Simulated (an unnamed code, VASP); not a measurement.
# One calculation of C, two programs

```
CELL_PARAMETERS angstrom
2.52210 0.00000 0.00000
-1.26105 2.18420 0.00000
0.00000 0.00000 12.35570
ATOMIC_POSITIONS crystal
C 0.66667 0.33333 0.35417
C 0.33333 0.66667 0.85417
C 0.66667 0.33333 0.14583
C 0.33333 0.66667 0.64583
C 0.66667 0.33333 0.47917
C 0.33333 0.66667 0.97917
C 0.66667 0.33333 0.02083
C 0.33333 0.66667 0.52083
C 0.00000 0.00000 0.81250
C 0.00000 0.00000 0.31250
C 0.00000 0.00000 0.68750
C 0.00000 0.00000 0.18750
```

Alike in both runs: functional PBEsol; k mesh 12 × 12 × 3; occupations fermi-dirac, width 0.05 eV; no spin polarisation.

```csv
,VASP,unnamed code
version,VASP 6.6.1,unnamed code
potentials or method,"VASP PAW PBE potentials, release 64 (C)",PseudoDojo standard (PBEsol files)
plane-wave cutoff (eV),520,1116
valence electrons in the cell,48,48
task,single point,band structure
```

The unnamed code gave:

- gap on the k mesh at the Fermi level (eV): 4.30
- least direct gap on the mesh (eV): 5.27

**Question.** Estimate VASP's values.

**Answer.** gap on the k mesh at the Fermi level (eV): 4.26; least direct gap on the mesh (eV): 5.24.

VASP's potentials were made for PBE, not for PBEsol.

Time and hardware:

- unnamed code: 39 s of wall time on 2 threads of an Arm Neoverse V1, started by `dft run input.yaml --threads 2 --pin off --max-ram 5120MiB --backend cpu --events-out ev --progress --plain --runs-dir out`.

Each time is that of a single run on a host shared with other jobs, which can slow it. A time includes anything else that the run computed. The unnamed code was a development build. These times show the scale of the cost.
